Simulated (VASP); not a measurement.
# TiSi (Cmmm) in VASP: further runs

Runs on TiSi. Level: PBEsol. Tasks: single point.

Program: VASP 6.6.1. These are calculated values, not measurements. Logs are shortened: lines on timing, memory, paths and dates and some standing lists are left out, and cuts for length are marked.

## 1. The cell of the first run

The structure is orthorhombic, space group Cmmm (No. 65). Conventional cell: a = 3.461 Å, b = 4.133 Å, c = 3.793 Å, α = 90.00°, β = 90.00°, γ = 90.00°. Within 3.5 Å of Ti (site symmetry mmm) lie 8 Si at 2.57 to 2.80 Å and 6 Ti at 2.70 to 3.46 Å. Within 3.5 Å of Si (site symmetry mmm) lie 8 Ti at 2.57 to 2.80 Å and 6 Si at 2.70 to 3.46 Å.

## 2. Single point, PBEsol (strain -0.0400 x Voigt [1, 0, 0, 0, 0, 0])

The input, INCAR:

```
SYSTEM = TiSi
  PREC = Accurate
  ENCUT = 520
  EDIFF = 1E-7
  ISMEAR = 0
  SIGMA = 0.15
  LREAL = .False.
  LASPH = .True.
  NELM = 100
  ALGO = Normal
  ISIF = 2
  LWAVE = .False.
  LCHARG = .False.
  GGA = PS
  NBANDS = 15
```

The input, KPOINTS:

```
Automatic mesh
0
Gamma
  22 22 16
  0 0 0
```

The input, POSCAR:

```
TiSi
1.0
    1.7305629371     -2.0662876276      0.0000000000
    1.7305629371      2.0662876276      0.0000000000
    0.0000000000      0.0000000000      3.7927044821
Ti Si
1 1
Direct
    0.5000000000      0.5000000000      0.0000000000
    0.0000000000      0.0000000000      0.5000000000
```

Potentials or basis: VASP PAW PBE potentials, release 64 (Ti_sv, Si).

Launch:

```sh
> cat potpaw_PBE.64/Ti_sv/POTCAR potpaw_PBE.64/Si/POTCAR > POTCAR
> mpirun -np 1 vasp_std > vasp.out
```

OUTCAR:

```text
SYSTEM = TiSi
   PREC = Accurate
   ENCUT = 520
   EDIFF = 1E-7
   ISMEAR = 0
   LREAL = .False.
   LASPH = .True.
   NELM = 100
   ISIF = 2
   GGA = PS

 ion  position               nearest neighbor table
   1  0.500  0.500  0.000-   2 2.57   2 2.57   2 2.57   2 2.57   2 2.80   2 2.80   2 2.80   2 2.80

   2  0.000  0.000  0.500-   1 2.57   1 2.57   1 2.57   1 2.57   1 2.80   1 2.80   1 2.80   1 2.80

  LATTYP: Found a base centered orthorhombic cell.
 ALAT       =     3.4611258742
 B/A-ratio  =     1.1939973885
 C/A-ratio  =     1.0958007943

  Lattice vectors:

 A1 = (   1.7305629371,  -2.0662876276,   0.0000000000)
 A2 = (   1.7305629371,   2.0662876276,   0.0000000000)
 A3 = (   0.0000000000,   0.0000000000,   3.7927044821)

Analysis of symmetry for initial positions (statically):
=====================================================================
 Subroutine PRICEL returns:
 Original cell was already a primitive cell.

 Routine SETGRP: Setting up the symmetry group for a
 base centered orthorhombic supercell.

 Subroutine GETGRP returns: Found  8 space group operations
 (whereof  8 operations were pure point group operations)
 out of a pool of  8 trial point group operations.

The static configuration has the point symmetry D_2h.

Analysis of symmetry for dynamics (positions and initial velocities):
=====================================================================
 Subroutine PRICEL returns:
 Original cell was already a primitive cell.

 Routine SETGRP: Setting up the symmetry group for a
 base centered orthorhombic supercell.

 Subroutine GETGRP returns: Found  8 space group operations
 (whereof  8 operations were pure point group operations)
 out of a pool of  8 trial point group operations.

The dynamic configuration has the point symmetry D_2h.

 Subroutine INISYM returns: Found  8 space group operations
 (whereof  8 operations are pure point group operations),
 and found     1 'primitive' translations

----------------------------------------------------------------------------------------

                                     Primitive cell

  volume of cell :      27.1242

  direct lattice vectors                    reciprocal lattice vectors
     1.730562937 -2.066287628  0.000000000     0.288923326 -0.241979864  0.000000000
     1.730562937  2.066287628  0.000000000     0.288923326  0.241979864  0.000000000
     0.000000000  0.000000000  3.792704482     0.000000000  0.000000000  0.263664096

  length of vectors
     2.695253724  2.695253724  3.792704482     0.376869929  0.376869929  0.263664096

  position of ions in fractional coordinates (direct lattice)
     0.500000000  0.500000000  0.000000000
     0.000000000  0.000000000  0.500000000

  ion indices of the primitive-cell ions
   primitive index   ion index
                 1           1
                 2           2

----------------------------------------------------------------------------------------

 KPOINTS: Automatic mesh

Automatic generation of k-mesh.
 Grid dimensions read from file:
 generate k-points for:   22   22   16

 Generating k-lattice:

  Cartesian coordinates                     Fractional coordinates (reciprocal lattice)
     0.013132878 -0.010999085  0.000000000     0.045454545 -0.000000000  0.000000000
     0.013132878  0.010999085  0.000000000    -0.000000000  0.045454545  0.000000000
     0.000000000  0.000000000  0.016479006     0.000000000  0.000000000  0.062500000

  Length of vectors
     0.017130451  0.017130451  0.016479006

  Shift w.r.t. Gamma in fractional coordinates (k-lattice)
     0.000000000  0.000000000  0.000000000

 Subroutine IBZKPT returns following result:
 ===========================================

 Found   1197 irreducible k-points:

 Following reciprocal coordinates:
            Coordinates               Weight
  0.000000  0.000000  0.000000      1.000000
  0.045455  0.000000  0.000000      4.000000
  0.090909  0.000000  0.000000      4.000000
  0.136364  0.000000  0.000000      4.000000
  0.181818  0.000000  0.000000      4.000000
  0.227273  0.000000  0.000000      4.000000
[... 16 lines left out ...]
  0.500000  0.045455  0.000000      4.000000
 -0.454545  0.045455  0.000000      4.000000
 [... further k-points ...]
   k-points           NKPTS =   1197   k-points in BZ     NKDIM =   1197   number of bands    NBANDS=     15
   number of dos      NEDOS =    301   number of ions     NIONS =      2
   total plane-waves  NPLWV =  11200
   dimension x,y,z NGX =    20 NGY =   20 NGZ =   28
   dimension x,y,z NGXF=    40 NGYF=   40 NGZF=   56
   ions per type =               1   1
   NGX,Y,Z   is equivalent  to a cutoff of  12.34, 12.34, 12.27 a.u.
   NGXF,Y,Z  is equivalent  to a cutoff of  24.67, 24.67, 24.55 a.u.
 SYSTEM =  TiSi
   PREC   = accura    normal or accurate (medium, high low for compatibility)
   ISTART =      0    job   : 0-new  1-cont  2-samecut
   ICHARG =      2    charge: 1-file 2-atom 10-const
   ISPIN  =      1    spin polarized calculation?
   LNONCOLLINEAR =      F non collinear calculations
   LSORBIT =      F    spin-orbit coupling
   LASPH  =      T    aspherical Exc in radial PAW
   ENCUT  =  520.0 eV  38.22 Ry    6.18 a.u.   5.01  5.01  7.05*2*pi/ulx,y,z
   NELM   =    100;   NELMIN=  2; NELMDL= -5     # of ELM steps
   EDIFF  = 0.1E-06   stopping-criterion for ELM
   LREAL  =      F    real-space projection
   EDIFFG = 0.1E-05   stopping-criterion for IOM
   NSW    =      0    number of steps for IOM
   IBRION =     -1    ionic relax: 0-MD 1-quasi-New 2-CG
   NFREE  =      0    steps in history (QN), initial steepest desc. (CG)
   ISIF   =      2    stress and relaxation
   ISYM   =      2    0-nonsym 1-usesym 2-fastsym
   POTIM  = 0.5000    time-step for ionic-motion
   TEBEG  =    0.0;   TEEND  =   0.0 temperature during run
   PSTRESS=    0.0 pullay stress
   NELECT =      16.0000    total number of electrons
   NUPDOWN=      -1.0000    fix difference up-down
   EMIN   =  10.00;   EMAX   =-10.00  energy-range for DOS
   EFERMI =   0.00;   METHOD = LEGACY
   ISMEAR =     0;   SIGMA  =   0.15  broadening in eV -4-tet -1-fermi 0-gaus
   EFERMI_NEDOS =   21; number of points for ismear=-14 and -15
   IALGO  =     38    algorithm
   IMIX   =      4    mixing-type and parameters
     AMIX     =   0.40;   BMIX     =  1.00
     AMIX_MAG =   1.60;   BMIX_MAG =  1.00
  volume/ion in A,a.u.               =      13.56        91.52
  Fermi-wavevector in a.u.,A,eV,Ry     =   1.372974  2.594545 25.647780  1.885059
  Thomas-Fermi vector in A             =   2.498533
   LORBIT       =      0    0 simple, 1 ext, 2 COOP (PROOUT), +10 PAW based schemes
   GGA     = PS    functional components
   LHFCALC =     F    Hartree Fock is set to
   AEXX    =    0.0000 exact exchange contribution
   IVDW    =     0    specifies the selected vdW correction
   LEPSILON=     F    determine dielectric tensor
   LRPA    =     F    only Hartree local field effects (RPA)
 non-spin polarized calculation
 Gauss-broadening in eV      SIGMA  =   0.15
  energy-cutoff  :      520.00
  volume of cell :       27.12
 maximum number of plane-waves:       748
   NGX = 11   NGY = 11   NGZ = 15

 number of electron      15.9999997 magnetization

 Free energy of the ion-electron system (eV)
  ---------------------------------------------------
  ext. energy  EPLUGINS =         0.00000000
  ---------------------------------------------------
  free energy    TOTEN  =       -15.29737412 eV

  energy without entropy =      -15.28462887  energy(sigma->0) =      -15.29100149

 E-fermi :  10.9458     XC(G=0): -12.1873

 val. band max:       10.9456626364   @ k =   0.5000   0.2727   0.1875
 cond. band min:      10.9481542193   @ k =  -0.3182   0.1818   0.4375
 fundamental gap:      0.0024915829
 Fermi energy:        10.9458274495

 k-point     1 :       0.0000    0.0000    0.0000
  band No.  band energies     occupation
      1     -45.3283      2.00000
      2     -21.8744      2.00000
      3     -21.3411      2.00000
      4     -21.1943      2.00000
      5      -1.2524      2.00000
      6       8.2657      2.00000
      7       8.9958      2.00000
      8       9.8056      2.00000
      9      12.8215      0.00000
     10      13.6288      0.00000
     11      14.1656      0.00000
     12      16.9673      0.00000
     13      17.6120      0.00000
     14      17.8505      0.00000
     15      19.7162      0.00000

 k-point     2 :       0.0455    0.0000    0.0000
  band No.  band energies     occupation
      1     -45.3261      2.00000
      2     -21.8723      2.00000
      3     -21.3486      2.00000
      4     -21.2022      2.00000
      5      -1.2070      2.00000
      6       8.3054      2.00000
      7       8.9656      2.00000
      8       9.8111      2.00000
      9      12.8621      0.00000
     10      13.6305      0.00000
     11      14.1128      0.00000
     12      16.6646      0.00000
     13      17.6208      0.00000
     14      17.6743      0.00000
     15      20.1512      0.00000

 k-point     3 :       0.0909    0.0000    0.0000
  band No.  band energies     occupation
      1     -45.3199      2.00000
      2     -21.8661      2.00000
      3     -21.3759      2.00000
      4     -21.2194      2.00000
      5      -1.0713      2.00000
      6       8.4192      2.00000
      7       8.8791      2.00000
      8       9.8151      2.00000
      9      12.9774      0.00000
     10      13.6400      0.00000
     11      13.9712      0.00000
     12      15.8253      0.00000
     13      17.5953      0.00000
     14      17.6965      0.00000
     15      20.8760      0.00000
[... 343 lines left out ...]
 k-point    23 :       0.5000    0.0455    0.0000
  band No.  band energies     occupation
      1     -45.2199      2.00000
      2     -22.0356      2.00000
      3     -21.7672      2.00000
      4     -21.2340      2.00000
      5       3.3720      2.00000
      6       4.3456      2.00000
      7       7.7676      2.00000
      8      10.0124      2.00000
      9      12.8608      0.00000
     10      13.3883      0.00000
     11      15.6609      0.00000
     12      16.0635      0.00000
     13      16.3148      0.00000
     14      18.6788      0.00000
     15      19.6127      0.00000

 k-point    24 :      -0.4545    0.0455    0.0000
  band No.  band energies     occupation
      1     -45.2223      2.00000
      2     -22.0193      2.00000
      3     -21.7697      2.00000
      4     -21.2336      2.00000
      5       2.7963      2.00000
      6       4.9860      2.00000
      7       7.8026      2.00000
      8      10.0371      2.00000
      9      12.7193      0.00000
     10      13.4102      0.00000
     11      15.4278      0.00000
     12      16.0475      0.00000
     13      16.2956      0.00000
     14      18.9597      0.00000
     15      20.1265      0.00000

 [... further k-points ...]

------------------------ aborting loop because EDIFF is reached ----------------------------------------

  FORCE on cell =-STRESS in cart. coord.  units (eV):
  Direction    XX          YY          ZZ          XY          YZ          ZX
  --------------------------------------------------------------------------------------
  -------------------------------------------------------------------------------------
  Total        1.7531416      0.7679945      0.9898740      0.0000000      0.0000000      0.0000000
  in kB      103.5548379     45.3640183     58.4700339      0.0000000      0.0000000      0.0000000
  external PRESSURE =      69.1296300 kB  Pullay stress =       0.0000000 kB

 VOLUME and BASIS-vectors are now :
 -----------------------------------------------------------------------------
  energy-cutoff  :      520.00
  volume of cell :       27.12
      direct lattice vectors                 reciprocal lattice vectors
     1.730562937 -2.066287628  0.000000000     0.288923326 -0.241979864  0.000000000
     1.730562937  2.066287628  0.000000000     0.288923326  0.241979864  0.000000000
     0.000000000  0.000000000  3.792704482     0.000000000  0.000000000  0.263664096

 POSITION                                       TOTAL-FORCE (eV/Angst)
 -----------------------------------------------------------------------------------
      1.73056      0.00000      0.00000         0.000000      0.000000      0.000000
      0.00000      0.00000      1.89635         0.000000      0.000000      0.000000
 -----------------------------------------------------------------------------------
    total drift:                                0.000000      0.000000     -0.000000

  FREE ENERGIE OF THE ION-ELECTRON SYSTEM (eV)
  ---------------------------------------------------
  free  energy   TOTEN  =       -15.2973741197 eV

  energy  without entropy=      -15.2846288695  energy(sigma->0) =      -15.29100149
```

Wall time 5.5 min (1 thread of Intel Xeon 8481C, shared host); peak memory 0.55 GiB.

What came out:

| Property | Result |
| --- | --- |
| Free energy | -15.2974 eV |
| Pressure | 6.9 GPa |
| Band gap on the k mesh | zero (bands 8 and 9 overlap by 1.88 eV) |

Levels at points of the mesh, in eV from the Fermi level:
| k point | band 5 | band 6 | band 7 | band 8 | band 9 | band 10 | band 11 | band 12 |
| --- | --- | --- | --- | --- | --- | --- | --- | --- |
| (0.00, 0.00, 0.00) | -12.20 | -2.68 | -1.95 | -1.14 | 1.88 | 2.68 | 3.22 | 6.02 |
| (0.50, 0.00, 0.00) | -7.58 | -6.67 | -3.21 | -0.97 | 2.09 | 2.62 | 4.76 | 4.91 |
| (0.50, 0.50, 0.00) | -5.81 | -3.99 | -1.46 | -1.14 | -1.14 | -0.32 | 3.32 | 3.42 |
| (0.00, 0.00, 0.50) | -10.81 | -6.73 | -0.86 | 0.34 | 0.90 | 2.10 | 3.31 | 7.27 |
| (0.50, 0.00, 0.50) | -8.11 | -5.11 | -2.46 | -1.83 | 1.32 | 2.12 | 2.20 | 3.54 |
| (0.50, 0.50, 0.50) | -5.25 | -4.04 | -3.28 | -2.79 | 2.24 | 2.74 | 2.81 | 4.16 |

Caveat: the cell differs from its parent crystal (strain -0.0400 x Voigt [1, 0, 0, 0, 0, 0]); the stress differs along the axes, from 5 to 10 GPa; the PAW data sets were made with another functional, which shifts forces and pressure a little.

## 3. Single point, PBEsol (strain -0.0200 x Voigt [1, 0, 0, 0, 0, 0])

The input, INCAR:

```
PREC     = Accurate       # precision mode
ENCUT    = 520            # plane-wave cutoff, eV
EDIFF    = 1E-6           # SCF threshold, eV
ISMEAR   = 0              # smearing method
SIGMA    = 0.15           # smearing width, eV
LREAL    = False          # projectors in reciprocal space
LASPH    = True           # aspherical terms in the spheres
NELM     = 80             # most SCF steps
ALGO     = Normal         # electronic algorithm
ISIF     = 2              # what is computed and relaxed
LWAVE    = False          # write WAVECAR
LCHARG   = False          # write CHGCAR
GGA      = PS             # functional
NBANDS   = 15             # bands
```

The input, KPOINTS:

```
Automatic mesh
0
Gamma
  22 22 16
```

The input, POSCAR:

```
TiSi
1.0
    1.7666163316     -2.0662876276      0.0000000000
    1.7666163316      2.0662876276      0.0000000000
    0.0000000000      0.0000000000      3.7927044821
Ti Si
1 1
Direct
    0.5000000000      0.5000000000      0.0000000000
    0.0000000000      0.0000000000      0.5000000000
```

Potentials or basis: VASP PAW PBE potentials, release 64 (Ti_sv, Si).

Launch:

```sh
> cat potpaw_PBE.64/Ti_sv/POTCAR potpaw_PBE.64/Si/POTCAR > POTCAR
> mpirun -np 1 vasp_std > vasp.out
```

OUTCAR:

```text
PREC = Accurate
   ENCUT = 520
   EDIFF = 1E-6
   ISMEAR = 0
   LREAL = False
   LASPH = True
   NELM = 80
   ISIF = 2
   GGA = PS

 ion  position               nearest neighbor table
   1  0.500  0.500  0.000-   2 2.59   2 2.59   2 2.59   2 2.59   2 2.80   2 2.80   2 2.80   2 2.80

   2  0.000  0.000  0.500-   1 2.59   1 2.59   1 2.59   1 2.59   1 2.80   1 2.80   1 2.80   1 2.80

  LATTYP: Found a base centered orthorhombic cell.
 ALAT       =     3.5332326632
 B/A-ratio  =     1.1696300949
 C/A-ratio  =     1.0734375128
[... 623 lines left out ...]

  FORCE on cell =-STRESS in cart. coord.  units (eV):
  Direction    XX          YY          ZZ          XY          YZ          ZX
  --------------------------------------------------------------------------------------
  -------------------------------------------------------------------------------------
  Total        0.8565910      0.3785583      0.4684886      0.0000000      0.0000000      0.0000000
  in kB       49.5646514     21.9043985     27.1080063      0.0000000      0.0000000      0.0000000
  external PRESSURE =      32.8590187 kB  Pullay stress =       0.0000000 kB

 VOLUME and BASIS-vectors are now :
 -----------------------------------------------------------------------------
  energy-cutoff  :      520.00
  volume of cell :       27.69
      direct lattice vectors                 reciprocal lattice vectors
     1.766616332 -2.066287628  0.000000000     0.283026932 -0.241979864  0.000000000
     1.766616332  2.066287628  0.000000000     0.283026932  0.241979864  0.000000000
     0.000000000  0.000000000  3.792704482     0.000000000  0.000000000  0.263664096

 POSITION                                       TOTAL-FORCE (eV/Angst)
 -----------------------------------------------------------------------------------
      1.76662      0.00000      0.00000        -0.000000     -0.000000      0.000000
      0.00000      0.00000      1.89635         0.000000      0.000000      0.000000
 -----------------------------------------------------------------------------------
    total drift:                                0.000000      0.000000     -0.000000

  FREE ENERGIE OF THE ION-ELECTRON SYSTEM (eV)
  ---------------------------------------------------
  free  energy   TOTEN  =       -15.3243497595 eV

  energy  without entropy=      -15.3112729076  energy(sigma->0) =      -15.31781133
```

OSZICAR:

```text
N       E                     dE             d eps       ncg     rms          rms(c)
DAV:   1     0.118539632463E+03    0.11854E+03   -0.80719E+03 35968   0.120E+03
DAV:   2    -0.682588020321E+01   -0.12537E+03   -0.11982E+03 37786   0.320E+02
DAV:   3    -0.163407921186E+02   -0.95149E+01   -0.92722E+01 62058   0.750E+01
DAV:   4    -0.168282718297E+02   -0.48748E+00   -0.48666E+00 39830   0.138E+01
DAV:   5    -0.168440910333E+02   -0.15819E-01   -0.15818E-01 50406   0.231E+00    0.125E+01
DAV:   6    -0.155049482748E+02    0.13391E+01   -0.42960E+00 42653   0.299E+01    0.406E+00
DAV:   7    -0.153419887133E+02    0.16296E+00   -0.45380E-01 40712   0.921E+00    0.312E+00
DAV:   8    -0.153267557794E+02    0.15233E-01   -0.13223E-01 45087   0.386E+00    0.715E-01
DAV:   9    -0.153240606887E+02    0.26951E-02   -0.20803E-02 40593   0.201E+00    0.403E-01
DAV:  10    -0.153243865817E+02   -0.32589E-03   -0.25006E-03 47444   0.571E-01    0.800E-02
DAV:  11    -0.153243522089E+02    0.34373E-04   -0.29194E-04 41884   0.142E-01    0.545E-02
DAV:  12    -0.153243505448E+02    0.16642E-05   -0.14099E-05 42859   0.394E-02    0.236E-02
DAV:  13    -0.153243497595E+02    0.78528E-06   -0.35130E-06 38087   0.176E-02
   1 F= -.15324350E+02 E0= -.15317811E+02  d E =-.130769E-01
```

Wall time 5.1 min (1 thread of Intel Xeon 8481C, shared host); peak memory 0.56 GiB.

Results:

```
Free energy            : -15.3243 eV
Pressure               : 3.3 GPa
Band gap on the k mesh : zero (bands 8 and 9 overlap by 1.86 eV)
```

Levels at points of the mesh, in eV from the Fermi level:
```csv
k point,band 5,band 6,band 7,band 8,band 9,band 10,band 11,band 12
"(0.00, 0.00, 0.00)",-12.09,-2.63,-1.89,-1.20,1.82,2.54,3.18,5.75
"(0.50, 0.00, 0.00)",-7.64,-6.60,-3.13,-0.91,1.87,2.54,4.61,4.83
"(0.50, 0.50, 0.00)",-5.80,-3.87,-1.41,-1.40,-1.06,-0.38,3.17,3.29
"(0.00, 0.00, 0.50)",-10.71,-6.69,-0.91,0.41,0.82,1.90,3.26,7.09
"(0.50, 0.00, 0.50)",-8.08,-5.06,-2.54,-1.80,1.34,2.00,2.05,3.46
"(0.50, 0.50, 0.50)",-5.10,-4.01,-3.43,-2.83,2.22,2.64,2.78,4.16
```

Caveat: the cell differs from its parent crystal (strain -0.0200 x Voigt [1, 0, 0, 0, 0, 0]); the cell stands under pressure; the PAW data sets were made with another functional, which shifts forces and pressure a little.

(Continued in part 2 of 2.)
